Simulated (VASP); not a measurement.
# BiO (R3m) in VASP: further runs, part 2 of 2

VASP 6.6.1. Earlier steps stand in the parts before.

**5. Single point, PBE+D3(BJ)**

Contents of INCAR:

```
  ALGO = Normal
  EDIFF = 1E-6
  ENCUT = 600
  GGA = PE
  GGA_COMPAT = False
  ISIF = 2
  ISMEAR = 0
  IVDW = 12
  LASPH = True
  LCHARG = True
  LELF = True
  LREAL = False
  LVHAR = True
  LWAVE = False
  NBANDS = 18
  NELM = 120
  PREC = Accurate
  SIGMA = 0.1
```

Contents of KPOINTS:

```
k-points
0
Gamma
  6 6 6
```

Contents of POSCAR:

```
BiO
1.0
    1.9998985427      1.1546419620      3.1223286876
   -1.9998985427      1.1546419620      3.1223286876
    0.0000000000     -2.3092839240      3.1223286876
Bi O
1 1
Direct
    0.0072720000      0.0072720000      0.0072720000
    0.2677280000      0.2677280000      0.2677280000
```

Potentials or basis: VASP PAW PBE potentials, release 64 (Bi_d, O).

Started as:

```
$ cat potpaw_PBE.64/Bi_d/POTCAR potpaw_PBE.64/O/POTCAR > POTCAR
$ mpirun -np 1 vasp_std > vasp.out
```

OUTCAR:

```text
EDIFF = 1E-6
   ENCUT = 600
   GGA = PE
   ISIF = 2
   ISMEAR = 0
   IVDW = 12
   LASPH = True
   LREAL = False
   NELM = 120
   PREC = Accurate
 IVDW          = 12

 ion  position               nearest neighbor table
   1  0.007  0.007  0.007-   2 2.41   2 2.41   2 2.41   2 2.44
   2  0.268  0.268  0.268-   1 2.41   1 2.41   1 2.41   1 2.44

  LATTYP: Found a trigonal (rhomboedric) cell.
 ALAT       =     3.8835201396
 COS(alpha) =     0.4696106438

  Lattice vectors:

 A1 = (   1.9998985427,   1.1546419620,   3.1223286876)
 A2 = (  -1.9998985427,   1.1546419620,   3.1223286876)
 A3 = (   0.0000000000,  -2.3092839240,   3.1223286876)

Analysis of symmetry for initial positions (statically):
=====================================================================
 Subroutine PRICEL returns:
 Original cell was already a primitive cell.

 Routine SETGRP: Setting up the symmetry group for a
 trigonal (rhombohedral) supercell.

 Subroutine GETGRP returns: Found  6 space group operations
 (whereof  6 operations were pure point group operations)
 out of a pool of 12 trial point group operations.

The static configuration has the point symmetry C_3v.

Analysis of symmetry for dynamics (positions and initial velocities):
=====================================================================
 Subroutine PRICEL returns:
 Original cell was already a primitive cell.

 Routine SETGRP: Setting up the symmetry group for a
 trigonal (rhombohedral) supercell.

 Subroutine GETGRP returns: Found  6 space group operations
 (whereof  6 operations were pure point group operations)
 out of a pool of 12 trial point group operations.

The dynamic configuration has the point symmetry C_3v.

 Subroutine INISYM returns: Found  6 space group operations
 (whereof  6 operations are pure point group operations),
 and found     1 'primitive' translations

[... 110 lines left out ...]
   EFERMI_NEDOS =   21; number of points for ismear=-14 and -15
   IALGO  =     38    algorithm
   IMIX   =      4    mixing-type and parameters
     AMIX     =   0.40;   BMIX     =  1.00
     AMIX_MAG =   1.60;   BMIX_MAG =  1.00
  volume/ion in A,a.u.               =      21.63       145.97
  Fermi-wavevector in a.u.,A,eV,Ry     =   1.286628  2.431374 22.523229  1.655411
  Thomas-Fermi vector in A             =   2.418691
   LORBIT       =      0    0 simple, 1 ext, 2 COOP (PROOUT), +10 PAW based schemes
   GGA     = PE    functional components
   LHFCALC =     F    Hartree Fock is set to
   AEXX    =    0.0000 exact exchange contribution
   IVDW    =    12    specifies the selected vdW correction
   LEPSILON=     F    determine dielectric tensor
   LRPA    =     F    only Hartree local field effects (RPA)
 non-spin polarized calculation
 Gauss-broadening in eV      SIGMA  =   0.10
  energy-cutoff  :      600.00
  volume of cell :       43.26
 maximum number of plane-waves:      1458
   NGX = 15   NGY = 15   NGZ = 15

 number of electron      20.9999999 magnetization

 Free energy of the ion-electron system (eV)
  ---------------------------------------------------
  ext. energy  EPLUGINS =         0.00000000
  ---------------------------------------------------
  free energy    TOTEN  =        -9.89880089 eV

  energy without entropy =       -9.89271953  energy(sigma->0) =       -9.89576021

 E-fermi :   6.6712     XC(G=0):  -9.7716

 val. band max:        6.6467677731   @ k =  -0.3333   0.3333   0.3333
 cond. band min:       6.6772572726   @ k =   0.5000   0.1667   0.0000
 fundamental gap:      0.0304894994
 Fermi energy:         6.6711501467

 k-point     1 :       0.0000    0.0000    0.0000
  band No.  band energies     occupation
      1     -17.1951      2.00000
      2     -17.1951      2.00000
      3     -17.1786      2.00000
      4     -17.1577      2.00000
      5     -17.1577      2.00000
      6     -12.9949      2.00000
[... 481 lines left out ...]
      5     -17.1237      2.00000
      6     -12.0706      2.00000
[... 10 lines left out ...]
     17      19.3852      0.00000
     18      21.4886      0.00000

 [... further k-points ...]

------------------------ aborting loop because EDIFF is reached ----------------------------------------

 Edisp (eV)   -0.53008

 E8    (eV) :    -0.2398

  FORCE on cell =-STRESS in cart. coord.  units (eV):
  Direction    XX          YY          ZZ          XY          YZ          ZX
  --------------------------------------------------------------------------------------
  -------------------------------------------------------------------------------------
  Total      -0.38925    -0.38925    -0.43580     0.00000    -0.00000     0.00000
  in kB     -14.41635   -14.41635   -16.14035     0.00000    -0.00000     0.00000
  external pressure =      -14.99 kB  Pullay stress =        0.00 kB

 VOLUME and BASIS-vectors are now :
 -----------------------------------------------------------------------------
  energy-cutoff  :      600.00
  volume of cell :       43.26
      direct lattice vectors                 reciprocal lattice vectors
     1.999898543  1.154641962  3.122328688     0.250012683  0.144344890  0.106757925
    -1.999898543  1.154641962  3.122328688    -0.250012683  0.144344890  0.106757925
     0.000000000 -2.309283924  3.122328688     0.000000000 -0.288689779  0.106757925

 POSITION                                       TOTAL-FORCE (eV/Angst)
 -----------------------------------------------------------------------------------
      0.00000      0.00000      0.06812         0.000000      0.000000      0.051235
      0.00000      0.00000      2.50780         0.000000      0.000000     -0.051235
 -----------------------------------------------------------------------------------
    total drift:                               -0.000000      0.000000     -0.000278

  FREE ENERGIE OF THE ION-ELECTRON SYSTEM (eV)
  ---------------------------------------------------
  free  energy   TOTEN  =       -10.4288840286 eV

  energy  without entropy=      -10.4228026627  energy(sigma->0) =      -10.42584335
```

OSZICAR:

```text
N       E                     dE             d eps       ncg     rms          rms(c)
DAV:   1     0.202860765891E+03    0.20286E+03   -0.11689E+04  1152   0.144E+03
DAV:   2     0.545938966609E+01   -0.19740E+03   -0.18972E+03  1234   0.401E+02
DAV:   3    -0.116556242662E+02   -0.17115E+02   -0.16993E+02  1394   0.116E+02
DAV:   4    -0.120318233880E+02   -0.37620E+00   -0.37571E+00  1376   0.185E+01
DAV:   5    -0.120445751897E+02   -0.12752E-01   -0.12751E-01  1626   0.312E+00    0.887E+00
DAV:   6    -0.102959216473E+02    0.17487E+01   -0.17298E+01  1642   0.360E+01    0.557E+00
DAV:   7    -0.991325409243E+01    0.38267E+00   -0.29219E+00  1288   0.922E+00    0.146E+00
DAV:   8    -0.992463859091E+01   -0.11384E-01   -0.42033E-01  1216   0.477E+00    0.129E+00
DAV:   9    -0.989874084744E+01    0.25898E-01   -0.43381E-02  1240   0.156E+00    0.165E-01
DAV:  10    -0.989929533797E+01   -0.55449E-03   -0.67340E-03  1254   0.494E-01    0.200E-01
DAV:  11    -0.989880020360E+01    0.49513E-03   -0.16700E-03  1266   0.239E-01    0.272E-02
DAV:  12    -0.989880220727E+01   -0.20037E-05   -0.70041E-05  1272   0.529E-02    0.143E-02
DAV:  13    -0.989880073433E+01    0.14729E-05   -0.85692E-06  1254   0.229E-02    0.289E-03
DAV:  14    -0.989880089155E+01   -0.15722E-06   -0.21293E-06  1056   0.943E-03
   1 F= -.10428884E+02 E0= -.10425843E+02  d E =-.608137E-02
```

Run time: 21 s. Hardware: 1 thread of Intel Xeon Platinum 8259CL at 2.50GHz (Skylake/Cascade Lake), shared host; peak memory 0.19 GiB.

Results:

- Free energy: -10.4289 eV
- Pressure: -1.5 GPa
- Largest force: 0.051 eV/Å
- Band gap on the k mesh: zero (an odd number of electrons rules out a gap without spin polarisation)
- Dispersion energy per atom: -0.265 eV

Forces on the atoms (eV/Å):
```
Bi   0.000  0.000  0.051
O    0.000  0.000 -0.051
```

Caveat: spin-orbit coupling is left out, which moves the levels of the heavy elements; an odd number of electrons without spin polarisation forces a metal; a magnetic or distorted state may lie lower.

**6. Overview**

```csv
level,spin,cell,k mesh,gap on the mesh (eV),pressure (GPa),largest force (eV/Å)
BLYP,collinear,"a = 3.884 Å, angles 62.0°, 2 atoms",3 × 3 × 3,none,3.7,0.01
PBE,off,"a = 3.497 Å, angles 62.0°, 2 atoms",6 × 6 × 6,none,50.9,0.19
PBE+D3(BJ),off,"a = 3.884 Å, angles 62.0°, 2 atoms",6 × 6 × 6,none,-1.5,0.05
```

Alike in all rows: task single point; potentials or basis VASP PAW PBE potentials, release 64 (Bi_d, O); cutoff (eV) 600; smearing gaussian 0.1 eV.

Caveats: some runs use coarse meshes; spin-orbit coupling is left out, which moves the levels of the heavy elements; an odd number of electrons without spin polarisation forces a metal (at least some runs); a magnetic or distorted state may lie lower (at least some runs); a moment this small can come from the mesh or the smearing (at least some runs); the PAW data sets were made with another functional, which shifts forces and pressure a little (at least some runs); the stress differs along the axes, from 47 to 53 GPa (at least some runs).

Absolute energies hang on the potentials; compare differences alone.

The gap in the log of VASP goes by the Fermi energy; the results here count the filled bands.